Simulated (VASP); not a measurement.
LiRu12 (a cell with a defect): single point with PBE

The system is LiRu12 (a cell with a defect).

```
CELL_PARAMETERS angstrom
5.40000 0.00000 0.00000
-4.05000 7.01481 0.00000
0.00000 0.00000 4.27680
ATOMIC_POSITIONS crystal
Ru 0.97376 0.00333 0.99652
Ru 0.14547 0.22513 0.47843
Ru 0.99900 0.33353 0.97732
Ru 0.17153 0.56826 0.50263
Ru 0.03636 0.71073 0.96289
Ru 0.16235 0.90244 0.47902
Ru 0.50006 0.01304 0.99649
Ru 0.65269 0.22303 0.49923
Ru 0.43873 0.30912 0.96296
Ru 0.64965 0.56980 0.53538
Ru 0.49433 0.66893 0.01318
Ru 0.64934 0.89218 0.49209
Li 0.80078 0.47091 0.18301
```

| Item | Value |
| --- | --- |
| Program | VASP 6.6.1 |
| Task | single point |
| Functional | PBE |
| Potentials or basis | VASP PAW PBE potentials, release 64 (Ru_pv, Li_sv) |
| Cutoff | 650 eV |
| k mesh | 4 × 3 × 4 |
| Occupations | gaussian, width 0.15 eV |
| Spin | no spin polarisation |
| Dipole correction | no |
| Further INCAR settings | ALGO = Normal; EDIFF = 1e-06; NBANDS = 98 |

```
Pressure               : 27.7 GPa
Largest force          : 0.979 eV/Å
Band gap on the k mesh : zero (an odd number of electrons rules out a gap without spin polarisation)
```

Forces on the atoms (eV/Å):
```
Ru   0.141  0.045 -0.094
Ru   0.033  0.044 -0.142
Ru  -0.047  0.047 -0.145
Ru   0.057  0.061  0.012
Ru  -0.142 -0.235 -0.199
Ru  -0.012 -0.049 -0.115
Ru  -0.062 -0.061 -0.059
Ru   0.002 -0.148 -0.010
Ru   0.076  0.226 -0.220
Ru  -0.179  0.116  0.089
Ru  -0.064  0.032  0.019
Ru   0.009  0.057 -0.087
Li   0.188 -0.134  0.951
```

Stress tensor (GPa, compression positive):
```
26.22  3.82 -1.66
 3.82 29.74  0.77
-1.66  0.77 27.18
```

Levels at points of the mesh, in eV from the Fermi level:
```tsv
k point	band 82	band 83	band 84	band 85	band 86	band 87	band 88	band 89
(0.00, 0.00, 0.00)	-0.59	-0.02	0.08	0.22	0.28	0.35	0.54	0.67
(0.50, 0.00, 0.00)	-1.01	-0.86	-0.79	-0.69	-0.39	-0.31	-0.14	-0.06
(0.00, 0.00, 0.50)	-0.81	-0.73	-0.07	0.12	0.24	0.35	0.46	0.54
(0.50, 0.00, 0.50)	-1.25	-1.09	-0.94	-0.84	0.02	0.25	0.28	0.55
```

Run time: 10 min on 1 thread of Intel(R) Xeon(R) Platinum 8488C (Sapphire Rapids) (shared host), peak memory 0.58 GiB.

Caveat: the k points lie up to 0.37 Å⁻¹ apart, too coarse for converged energies and pressures of a metal.
